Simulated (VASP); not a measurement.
Write the native input for VASP 6.6.1 that does the following.

| Item | Value |
| --- | --- |
| Task | single point |
| Functional | PBE |
| Potentials or basis | VASP PAW PBE potentials, release 64 (Zr_sv) |
| Cutoff | 500 eV |
| k mesh | 8 × 8 × 4 |
| Occupations | methfessel-paxton, width 0.15 eV |
| Spin | no spin polarisation |
| Dipole correction | no |
| Further INCAR settings | ALGO = Normal; EDIFF = 1e-06; NBANDS = 19 |

The structure of Zr lies in POSCAR:

```
Zr
1.0
    3.2909890000     -0.0137680000     -0.0140450000
   -1.6574180000      2.8502880000     -0.0193030000
   -0.0224810000     -0.0486560000      5.2587360000
Zr
2
Direct
    0.3159670000      0.6525740000      0.2593240000
    0.6823440000      0.3525400000      0.7450970000
```

The input as run:

INCAR

```
ALGO = Normal
EDIFF = 1E-6
ENCUT = 500
GGA = PE
GGA_COMPAT = False
ISIF = 2
ISMEAR = 1
LASPH = True
LCHARG = True
LELF = True
LREAL = False
LVHAR = True
LWAVE = False
NBANDS = 19
NELM = 120
PREC = Accurate
SIGMA = 0.15
```

KPOINTS

```
k-points
0
Gamma
  8 8 4
```

Potentials or basis: VASP PAW PBE potentials, release 64 (Zr_sv).

Command:

```sh
$ cat potpaw_PBE.64/Zr_sv/POTCAR > POTCAR
$ mpirun -np 1 vasp_std > vasp.out
```

It gave:

The pressure is -4.1 GPa. The largest force is 0.289 eV/Å and the band gap on the k mesh is zero (bands 12 and 13 overlap by 0.98 eV).

Caveat: the cell stands under tension.

Wall time 110 s on 1 thread of Intel Xeon 8481C, with other jobs on the host, peak memory 0.22 GiB.
